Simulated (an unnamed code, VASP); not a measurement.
**SiO2 in VASP and in the unnamed code**

File INCAR:

```
PREC = Accurate ; ENCUT = 600
EDIFF = 1E-7 ; ISMEAR = 0
SIGMA = 0.02 ; LREAL = F
LASPH = T ; NELM = 120
ALGO = Normal ; ISIF = 3
LWAVE = F ; LCHARG = F
GGA = PE ; IBRION = 2
NSW = 100 ; EDIFFG = -0.002
GGA_COMPAT = F ; NELMIN = 4
```

Contents of KPOINTS:

```
Automatic mesh
0
Gamma
  6 6 8
```

The input POSCAR:

```
SiO2
1.0
    4.2309944861      0.0000000000      0.0000000000
    0.0000000000      4.2309944861      0.0000000000
    0.0000000000      0.0000000000      2.6919924602
Si O
2 4
Direct
    0.0000000000      0.0000000000      0.0000000000
    0.5000000000      0.5000000000      0.5000000000
    0.3066743340      0.3066743340      0.0000000000
    0.6933256660      0.6933256660      0.0000000000
    0.1933256660      0.8066743340      0.5000000000
    0.8066743340      0.1933256660      0.5000000000
```

Input for the unnamed code:

```yaml
crystal:
  lattice:
    - [4.2309944861, 0.0, 0.0]
    - [0.0, 4.2309944861, 0.0]
    - [0.0, 0.0, 2.6919924602]
  atoms:
    - { symbol: Si, position: [0.0, 0.0, 0.0] }
    - { symbol: Si, position: [0.5, 0.5, 0.5] }
    - { symbol: O, position: [0.306674334, 0.306674334, 0.0] }
    - { symbol: O, position: [0.693325666, 0.693325666, 0.0] }
    - { symbol: O, position: [0.193325666, 0.806674334, 0.5] }
    - { symbol: O, position: [0.806674334, 0.193325666, 0.5] }
basis:
  ecutwfc: 600.0
kpoints:
  mp_grid: { grid: [6, 6, 8] }
hamiltonian:
  xc: pbe
  pseudopotentials: { kind: paw, paw: { folder: soft_1 } }
scf:
  occupations: { method: gaussian, width: 0.02 }
output:
  forces: true
  stress: true
  eigenvalues: true
  write_density: true
  write_potential: true
  elf: true
  volumetric_format: npy
relax:
  adjacent_minimum: "off"
  f_tol: 0.002
  max_steps: 80
  cell: { stress_tol: 0.02 }
```

Alike in both runs: task relaxation of cell and atoms; functional PBE; k mesh 6 × 6 × 8; occupations gaussian, width 0.02 eV; no spin polarisation.

|  | VASP | unnamed code |
| --- | --- | --- |
| version | VASP 6.6.1 | unnamed code |
| potentials or method | VASP PAW PBE potentials, release 64 (Si, O) | scalar-relativistic, plane waves, PAW |
| plane-wave cutoff (eV) | 600 | 600 |
| valence electrons in the cell | 32 | 32 |

|  | VASP | unnamed code | unnamed code less VASP |
| --- | --- | --- | --- |
| gap on the k mesh at the Fermi level, each at its own relaxed structure (eV) | 5.04 | 5.05 | +0.016 |
| relaxed volume (Å³/atom) | 8.03 | 8.04 | +0.010 |
| relaxed length of the cell vector where the two differ most in proportion (Å) | 4.231 | 4.236 | +0.0051 |

Time and hardware:

|  | VASP | unnamed code |
| --- | --- | --- |
| wall time | not given | 8.9 s |
| run on | 1 core | 4 threads |
| processor | Intel Xeon 8259CL | Intel Xeon Platinum 8259CL (Skylake/Cascade Lake) |
| launch command | `mpirun -np 1 vasp_std > vasp.out` | `dft run input.yaml --threads 4 --pin off --max-ram 11264MiB --backend cpu --events-out ev --progress --plain --runs-dir out` |

Each run was timed once on a shared host, so it is rough. The unnamed code's time covers its whole relaxation, of 6 steps. The unnamed code was a development build.
